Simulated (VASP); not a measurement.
# H14SO6 in VASP: notebook

H14SO6 is run at these levels: LDA; tasks: single point.

Program: VASP 6.6.1. These are calculated values, not measurements. Logs are shortened: lines on timing, memory, paths and dates and some standing lists are left out, and cuts for length are marked.

## Step 1: The cell of the first run

The cell holds a disordered packing, 21 atoms: a = 6.214 Å, b = 6.214 Å, c = 6.214 Å, α = 90.00°, β = 90.00°, γ = 90.00°.

## Step 2: Single point, LDA

File INCAR:

```
SYSTEM = H14SO6
PREC = Accurate
ENCUT = 520
EDIFF = 1E-6
ISMEAR = -1
SIGMA = 0.02
LREAL = .FALSE.
LASPH = .TRUE.
NELM = 120
ALGO = Normal
ISIF = 2
LWAVE = .FALSE.
LCHARG = .FALSE.
NBANDS = 44
GGA_COMPAT = .FALSE.
```

File KPOINTS:

```
Automatic mesh
0
G
  1 1 1
  0 0 0
```

File POSCAR:

```
H14SO6
1.0
    6.2144650000      0.0000000000      0.0000000000
    0.0000000000      6.2144650000      0.0000000000
    0.0000000000      0.0000000000      6.2144650000
O H S
6 14 1
Direct
    0.4204706278      0.5256606965      0.7012510329
    0.1407039866      0.3910714760      0.4005815464
    0.5193528325      0.9267571706      0.9879048317
    0.7245515101      0.2634176876      0.3138484166
    0.1525634145      0.6170442669      0.0167673323
    0.7361534742      0.8689565393      0.5001556852
    0.4576097862      0.6478272868      0.6033343176
    0.3273330850      0.4530076201      0.5915875301
    0.1538507337      0.4738943739      0.2561282427
    0.2048768478      0.2466020808      0.3785362054
    0.6109295008      1.0352299031      0.9013487082
    0.6367402504      0.8488421771      1.0674128827
    0.8682485137      0.3283951233      0.3340271447
    0.7124507098      0.3079750228      0.1577287828
    0.2244119164      0.5555908674     -0.0976431600
    0.2075963096      0.7692697601      0.0352242711
    0.6232233990      0.8458008855      0.6175752860
    0.6944443327      1.0168051473      0.4648670481
    0.0507042843      0.2687600622      0.8071974015
   -0.1325616928      0.0209350282      0.6481973911
   -0.0631108229      0.0902410747      0.8510628027
```

Potentials or basis: VASP PAW LDA potentials, release 64 (O, H, S).

On the command line:

```console
$ cat potpaw_LDA.64/O/POTCAR potpaw_LDA.64/H/POTCAR potpaw_LDA.64/S/POTCAR > POTCAR
$ mpirun -np 1 vasp_gam > vasp.out
```

OUTCAR:

```text
SYSTEM = H14SO6
   PREC = Accurate
   ENCUT = 520
   EDIFF = 1E-6
   ISMEAR = -1
   LREAL = .FALSE.
   LASPH = .TRUE.
   NELM = 120
   ISIF = 2

 ion  position               nearest neighbor table
   1  0.420  0.526  0.701-   7 1.00   8 1.00
   2  0.141  0.391  0.401-  10 0.99   9 1.04
   3  0.519  0.927  0.988-  12 1.01  11 1.03
   4  0.725  0.263  0.314-  13 0.99  14 1.01
   5  0.153  0.617  0.017-  15 0.92  16 1.01
   6  0.736  0.869  0.500-  18 0.98  17 1.02
   7  0.458  0.648  0.603-   1 1.00
   8  0.327  0.453  0.592-   1 1.00
   9  0.154  0.474  0.256-   2 1.04
  10  0.205  0.247  0.379-   2 0.99
  11  0.611  0.035  0.901-   3 1.03
  12  0.637  0.849  0.067-   3 1.01
  13  0.868  0.328  0.334-   4 0.99
  14  0.712  0.308  0.158-   4 1.01
  15  0.224  0.556  0.902-   5 0.92
  16  0.208  0.769  0.035-   5 1.01
  17  0.623  0.846  0.618-   6 1.02
  18  0.694  0.017  0.465-   6 0.98
  19  0.051  0.269  0.807-  21 1.34
  20  0.867  0.021  0.648-  21 1.40
  21  0.937  0.090  0.851-  19 1.34  20 1.40

  LATTYP: Found a simple cubic cell.
 ALAT       =     6.2144650000

  Lattice vectors:

 A1 = (   6.2144650000,   0.0000000000,   0.0000000000)
 A2 = (   0.0000000000,   6.2144650000,   0.0000000000)
 A3 = (   0.0000000000,   0.0000000000,   6.2144650000)

Analysis of symmetry for initial positions (statically):
=====================================================================
 Subroutine PRICEL returns:
 Original cell was already a primitive cell.

 Routine SETGRP: Setting up the symmetry group for a
 simple cubic supercell.

 Subroutine GETGRP returns: Found  1 space group operations
 (whereof  1 operations were pure point group operations)
 out of a pool of 48 trial point group operations.

The static configuration has the point symmetry C_1 .

Analysis of symmetry for dynamics (positions and initial velocities):
=====================================================================
 Subroutine PRICEL returns:
 Original cell was already a primitive cell.

 Routine SETGRP: Setting up the symmetry group for a
 simple cubic supercell.

 Subroutine GETGRP returns: Found  1 space group operations
 (whereof  1 operations were pure point group operations)
 out of a pool of 48 trial point group operations.

The dynamic configuration has the point symmetry C_1 .

 Subroutine INISYM returns: Found  1 space group operations
 (whereof  1 operations are pure point group operations),
 and found     1 'primitive' translations

----------------------------------------------------------------------------------------

                                     Primitive cell

  volume of cell :     240.0000

  direct lattice vectors                    reciprocal lattice vectors
     6.214465000  0.000000000  0.000000000     0.160914898  0.000000000  0.000000000
     0.000000000  6.214465000  0.000000000     0.000000000  0.160914898  0.000000000
     0.000000000  0.000000000  6.214465000     0.000000000  0.000000000  0.160914898

  length of vectors
     6.214465000  6.214465000  6.214465000     0.160914898  0.160914898  0.160914898

  position of ions in fractional coordinates (direct lattice)
     0.420470628  0.525660696  0.701251033
     0.140703987  0.391071476  0.400581546
     0.519352832  0.926757171  0.987904832
     0.724551510  0.263417688  0.313848417
     0.152563415  0.617044267  0.016767332
     0.736153474  0.868956539  0.500155685
[... 13 lines left out ...]
     0.867438307  0.020935028  0.648197391
     0.936889177  0.090241075  0.851062803

  ion indices of the primitive-cell ions
   primitive index   ion index
                 1           1
                 2           2
                 3           3
                 4           4
                 5           5
                 6           6
[... 13 lines left out ...]
                20          20
                21          21

----------------------------------------------------------------------------------------

 KPOINTS: Automatic mesh

Automatic generation of k-mesh.
 Grid dimensions read from file:
 generate k-points for:    1    1    1

 Generating k-lattice:

  Cartesian coordinates                     Fractional coordinates (reciprocal lattice)
     0.160914898  0.000000000  0.000000000     1.000000000  0.000000000  0.000000000
     0.000000000  0.160914898  0.000000000     0.000000000  1.000000000  0.000000000
     0.000000000  0.000000000  0.160914898     0.000000000  0.000000000  1.000000000

  Length of vectors
     0.160914898  0.160914898  0.160914898

  Shift w.r.t. Gamma in fractional coordinates (k-lattice)
     0.000000000  0.000000000  0.000000000

 Subroutine IBZKPT returns following result:
 ===========================================

 Found      1 irreducible k-points:

 Following reciprocal coordinates:
            Coordinates               Weight
  0.000000  0.000000  0.000000      1.000000
   k-points           NKPTS =      1   k-points in BZ     NKDIM =      1   number of bands    NBANDS=     44
   number of dos      NEDOS =    301   number of ions     NIONS =     21
   total plane-waves  NPLWV = 110592
   dimension x,y,z NGX =    48 NGY =   48 NGZ =   48
   dimension x,y,z NGXF=    96 NGYF=   96 NGZF=   96
   ions per type =               6  14   1
   NGX,Y,Z   is equivalent  to a cutoff of  12.84, 12.84, 12.84 a.u.
   NGXF,Y,Z  is equivalent  to a cutoff of  25.68, 25.68, 25.68 a.u.
 SYSTEM =  H14SO6
   PREC   = accura    normal or accurate (medium, high low for compatibility)
   ISTART =      0    job   : 0-new  1-cont  2-samecut
   ICHARG =      2    charge: 1-file 2-atom 10-const
   ISPIN  =      1    spin polarized calculation?
   LNONCOLLINEAR =      F non collinear calculations
   LSORBIT =      F    spin-orbit coupling
   LASPH  =      T    aspherical Exc in radial PAW
   ENCUT  =  520.0 eV  38.22 Ry    6.18 a.u.  11.55 11.55 11.55*2*pi/ulx,y,z
   NELM   =    120;   NELMIN=  2; NELMDL= -5     # of ELM steps
   EDIFF  = 0.1E-05   stopping-criterion for ELM
   LREAL  =      F    real-space projection
   EDIFFG = 0.1E-04   stopping-criterion for IOM
   NSW    =      0    number of steps for IOM
   IBRION =     -1    ionic relax: 0-MD 1-quasi-New 2-CG
   NFREE  =      0    steps in history (QN), initial steepest desc. (CG)
   ISIF   =      2    stress and relaxation
   ISYM   =      2    0-nonsym 1-usesym 2-fastsym
   POTIM  = 0.5000    time-step for ionic-motion
   TEBEG  =    0.0;   TEEND  =   0.0 temperature during run
   PSTRESS=    0.0 pullay stress
   NELECT =      56.0000    total number of electrons
   NUPDOWN=      -1.0000    fix difference up-down
   EMIN   =  10.00;   EMAX   =-10.00  energy-range for DOS
   EFERMI =   0.00;   METHOD = LEGACY
   ISMEAR =    -1;   SIGMA  =   0.02  broadening in eV -4-tet -1-fermi 0-gaus
   EFERMI_NEDOS =   21; number of points for ismear=-14 and -15
   IALGO  =     38    algorithm
   IMIX   =      4    mixing-type and parameters
     AMIX     =   0.40;   BMIX     =  1.00
     AMIX_MAG =   1.60;   BMIX_MAG =  1.00
  volume/ion in A,a.u.               =      11.43        77.12
  Fermi-wavevector in a.u.,A,eV,Ry     =   1.007861  1.904580 13.820564  1.015783
  Thomas-Fermi vector in A             =   2.140692
   LORBIT       =      0    0 simple, 1 ext, 2 COOP (PROOUT), +10 PAW based schemes
   GGA     = CA    functional components
   LHFCALC =     F    Hartree Fock is set to
   AEXX    =    0.0000 exact exchange contribution
   IVDW    =     0    specifies the selected vdW correction
   LEPSILON=     F    determine dielectric tensor
   LRPA    =     F    only Hartree local field effects (RPA)
 non-spin polarized calculation
  energy-cutoff  :      520.00
  volume of cell :      240.00
 maximum number of plane-waves:      3226
 NGX is ok and might be reduce to    48
   NGX = 23   NGY = 23   NGZ = 23

 number of electron      55.9999983 magnetization

 Free energy of the ion-electron system (eV)
  ---------------------------------------------------
  ext. energy  EPLUGINS =         0.00000000
  ---------------------------------------------------
  free energy    TOTEN  =      -103.05966873 eV

  energy without entropy =     -103.05966873  energy(sigma->0) =     -103.05966873

 E-fermi :  -2.4313     XC(G=0):  -7.1346

 val. band max:       -3.0148394092   @ k =   0.0000   0.0000   0.0000
 cond. band min:       0.4334760571   @ k =   0.0000   0.0000   0.0000
 fundamental gap:      3.4483154663
 Fermi energy:        -2.4313143792

 k-point     1 :       0.0000    0.0000    0.0000
  band No.  band energies     occupation
      1     -22.7178      2.00000
      2     -22.3489      2.00000
      3     -21.7758      2.00000
      4     -21.4893      2.00000
      5     -21.3960      2.00000
      6     -21.3476      2.00000
[... 32 lines left out ...]
     39       6.0703      0.00000
     40       6.4732      0.00000
 [bands above 40 left out]

------------------------ aborting loop because EDIFF is reached ----------------------------------------

  FORCE on cell =-STRESS in cart. coord.  units (eV):
  Direction    XX          YY          ZZ          XY          YZ          ZX
  --------------------------------------------------------------------------------------
  -------------------------------------------------------------------------------------
  Total       -0.0353210     -1.6131461     -1.6018871      0.0880998      4.4087881      0.8624656
  in kB       -0.2357936    -10.7689423    -10.6937801      0.5881310     29.4319185      5.7575952
  external PRESSURE =      -7.2328386 kB  Pullay stress =       0.0000000 kB

 VOLUME and BASIS-vectors are now :
 -----------------------------------------------------------------------------
  energy-cutoff  :      520.00
  volume of cell :      240.00
      direct lattice vectors                 reciprocal lattice vectors
     6.214465000  0.000000000  0.000000000     0.160914898  0.000000000  0.000000000
     0.000000000  6.214465000  0.000000000     0.000000000  0.160914898  0.000000000
     0.000000000  0.000000000  6.214465000     0.000000000  0.000000000  0.160914898

 POSITION                                       TOTAL-FORCE (eV/Angst)
 -----------------------------------------------------------------------------------
      2.61300      3.26670      4.35790        -0.038626      0.480766     -1.102473
      0.87440      2.43030      2.48940         0.197098     -0.279032     -0.751086
      3.22750      5.75930      6.13930         1.270183      0.106172     -0.459298
      4.50270      1.63700      1.95040         0.028894      0.627732     -1.673205
      0.94810      3.83460      0.10420        -2.010185      2.260899      4.212003
      4.57480      5.40010      3.10820        -1.792527     -0.636295      1.344367
[... 13 lines left out ...]
      5.39066      0.13010      4.02820         0.747345     -0.055673      0.290361
      5.82226      0.56080      5.28890         0.491174      0.216634      0.693372
 -----------------------------------------------------------------------------------
    total drift:                                0.000514     -0.000975     -0.001172

  FREE ENERGIE OF THE ION-ELECTRON SYSTEM (eV)
  ---------------------------------------------------
  free  energy   TOTEN  =      -103.0596687287 eV

  energy  without entropy=     -103.0596687287  energy(sigma->0) =     -103.05966873
```

Run time: 12 s. Hardware: 1 thread of Intel Xeon (Emerald Rapids), shared host; peak memory 0.24 GiB.

Results:

```
Free energy   : -103.0597 eV
Pressure      : -0.7 GPa
Largest force : 5.186 eV/Å
```

Forces in eV/Å, atoms in the order of the input:
```
O   -0.039  0.481 -1.102
O    0.197 -0.279 -0.751
O    1.270  0.106 -0.459
O    0.029  0.628 -1.673
O   -2.010  2.261  4.212
O   -1.793 -0.636  1.344
H    0.039 -0.583  0.845
H   -0.294 -0.275  0.029
H    0.171 -0.155  0.272
H   -0.247  0.571 -0.226
H   -0.843 -0.595  1.108
H   -0.880  0.482 -0.386
H    0.452 -0.029  1.065
H   -0.574 -0.898  0.944
H    2.440 -0.980 -3.032
H   -0.186 -1.300 -0.542
H    1.294 -0.282 -0.579
H   -0.106  1.107 -1.658
H   -0.158  0.216 -0.392
H    0.747 -0.056  0.290
S    0.491  0.217  0.693
```

Caveat: the k points lie up to 1.01 Å⁻¹ apart, too coarse for converged energies, forces and pressures.

[end of part 1 of 2]
